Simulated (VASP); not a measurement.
# Co (P6/mmm) in VASP: a series of runs, part 2 of 2

VASP 6.6.1. Earlier steps stand in the parts before.

### 4 Single point, RPBE (volume scaled by 0.92)

The input, INCAR:

```
  PREC = Accurate
  ENCUT = 520
  EDIFF = 1E-6
  ISMEAR = -1
  SIGMA = 0.1
  LREAL = F
  LASPH = T
  NELM = 60
  ALGO = Normal
  ISIF = 2
  LWAVE = F
  LCHARG = F
  GGA = RP
  NBANDS = 20
```

The input, KPOINTS:

```
regular mesh
0
Gamma
  12 12 17
```

The input, POSCAR:

```
Co
1.0
    3.8328340733      0.0000000000      0.0000000000
   -1.9164170367      3.3193316759      0.0000000000
    0.0000000000      0.0000000000      2.3504680365
Co
3
Direct
    0.0000000000      0.0000000000      0.0000000000
    0.3333333333      0.6666666667      0.5000000000
    0.6666666667      0.3333333333      0.5000000000
```

Potentials or basis: VASP PAW PBE potentials, release 64 (Co).

Run with:

```sh
> cat potpaw_PBE.64/Co/POTCAR > POTCAR
> mpirun -np 1 vasp_std > vasp.out
```

OUTCAR:

```text
PREC = Accurate
   ENCUT = 520
   EDIFF = 1E-6
   ISMEAR = -1
   LREAL = F
   LASPH = T
   NELM = 60
   ISIF = 2
   GGA = RP

 ion  position               nearest neighbor table
   1  0.000  0.000  0.000-   2 2.51   3 2.51   2 2.51   3 2.51   2 2.51   2 2.51   3 2.51   3 2.51
                             3 2.51   3 2.51   2 2.51   2 2.51
   2  0.333  0.667  0.500-   3 2.21   3 2.21   3 2.21   1 2.51   1 2.51   1 2.51   1 2.51   1 2.51
                             1 2.51
   3  0.667  0.333  0.500-   2 2.21   2 2.21   2 2.21   1 2.51   1 2.51   1 2.51   1 2.51   1 2.51
                             1 2.51

  LATTYP: Found a hexagonal cell.
 ALAT       =     3.8328340733
 C/A-ratio  =     0.6132454449

  Lattice vectors:

 A1 = (   3.8328340733,   0.0000000000,   0.0000000000)
 A2 = (  -1.9164170367,   3.3193316759,   0.0000000000)
 A3 = (   0.0000000000,   0.0000000000,   2.3504680365)

Analysis of symmetry for initial positions (statically):
=====================================================================
 Subroutine PRICEL returns:
 Original cell was already a primitive cell.

 Routine SETGRP: Setting up the symmetry group for a
[... 168 lines left out ...]
  energy without entropy =      -18.08083623  energy(sigma->0) =      -18.22139850

 E-fermi :  11.6087     XC(G=0): -13.8121

 val. band max:       11.6061369453   @ k =   0.4167   0.0833   0.0588
 cond. band min:      11.6091464795   @ k =   0.4167   0.0000   0.1176
 fundamental gap:      0.0030095342
 Fermi energy:        11.6087222849

 k-point     1 :       0.0000    0.0000    0.0000
  band No.  band energies     occupation
      1       2.2438      2.00000
      2       7.1155      2.00000
      3       8.5024      2.00000
      4       8.5024      2.00000
      5       8.5112      2.00000
      6       8.5112      2.00000
[... 541 lines left out ...]
     19      19.8281      0.00000
     20      25.2565      0.00000

 [... further k-points ...]

------------------------ aborting loop because EDIFF is reached ----------------------------------------

  FORCE on cell =-STRESS in cart. coord.  units (eV):
  Direction    XX          YY          ZZ          XY          YZ          ZX
  --------------------------------------------------------------------------------------
  -------------------------------------------------------------------------------------
  Total        4.0522734      4.0522734      3.8420933     -0.0000000      0.0000000      0.0000000
  in kB      217.1122398    217.1122398    205.8512324     -0.0000000      0.0000000      0.0000000
  external PRESSURE =     213.3585707 kB  Pullay stress =       0.0000000 kB

 VOLUME and BASIS-vectors are now :
 -----------------------------------------------------------------------------
  energy-cutoff  :      520.00
  volume of cell :       29.90
      direct lattice vectors                 reciprocal lattice vectors
     3.832834073  0.000000000  0.000000000     0.260903546  0.150632732  0.000000000
    -1.916417037  3.319331676  0.000000000     0.000000000  0.301265465  0.000000000
     0.000000000  0.000000000  2.350468037     0.000000000  0.000000000  0.425447181

 POSITION                                       TOTAL-FORCE (eV/Angst)
 -----------------------------------------------------------------------------------
      0.00000      0.00000      0.00000         0.000000      0.000000      0.000000
     -0.00000      2.21289      1.17523        -0.000000     -0.000000      0.000000
      1.91642      1.10644      1.17523         0.000000      0.000000     -0.000000
 -----------------------------------------------------------------------------------
    total drift:                               -0.000000      0.000000      0.000000

  FREE ENERGIE OF THE ION-ELECTRON SYSTEM (eV)
  ---------------------------------------------------
  free  energy   TOTEN  =       -18.3619607702 eV

  energy  without entropy=      -18.0808362275  energy(sigma->0) =      -18.22139850
```

stdout:

```text
POSCAR found type information on POSCAR Co
 POSCAR found :  1 types and       3 ions
 scaLAPACK will be used
 -----------------------------------------------------------------------------
|                                                                             |
|                                                                             |
|     You enforced a specific xc type in the INCAR file but a different       |
|     I HOPE YOU KNOW WHAT YOU ARE DOING!                                     |
|                                                                             |
 -----------------------------------------------------------------------------

 LDA part: xc-table for (Slater+PW92), standard interpolation
 POSCAR, INCAR and KPOINTS ok, starting setup
 FFT: planning ... GRIDC
 FFT: planning ... GRID_SOFT
 FFT: planning ... GRID
 WAVECAR not read
 entering main loop
```

Run time: 44 s. Hardware: 1 thread of Intel Xeon 6975P-C (Granite Rapids), shared host; peak memory 0.2 GiB.

What came out:

```
Free energy : -18.3620 eV
Pressure    : 21.3 GPa
```

Caveat: the PAW data sets were made with another functional, which shifts forces and pressure a little; the run has no spin polarisation.

### 5 The runs side by side

| cell | k mesh | gap on the mesh (eV) | pressure (GPa) |
| --- | --- | --- | --- |
| a = 3.941, b = 3.941, c = 2.417 Å, angles 90.0, 90.0, 120.0°, 3 atoms | 9 × 9 × 13 | none | -0.5 |
| a = 3.776, b = 3.776, c = 2.316 Å, angles 90.0, 90.0, 120.0°, 3 atoms | 12 × 12 × 17 | none | 36.7 |
| a = 3.833, b = 3.833, c = 2.350 Å, angles 90.0, 90.0, 120.0°, 3 atoms | 12 × 12 × 17 | none | 21.3 |

Alike in all rows: task single point; level RPBE; potentials or basis VASP PAW PBE potentials, release 64 (Co); no spin polarisation; cutoff (eV) 520; smearing fermi-dirac 0.1 eV.

Caveats: the PAW data sets were made with another functional, which shifts forces and pressure a little; the run has no spin polarisation.

Total energies depend on the potentials used, so only differences within one code and one set of settings carry meaning.
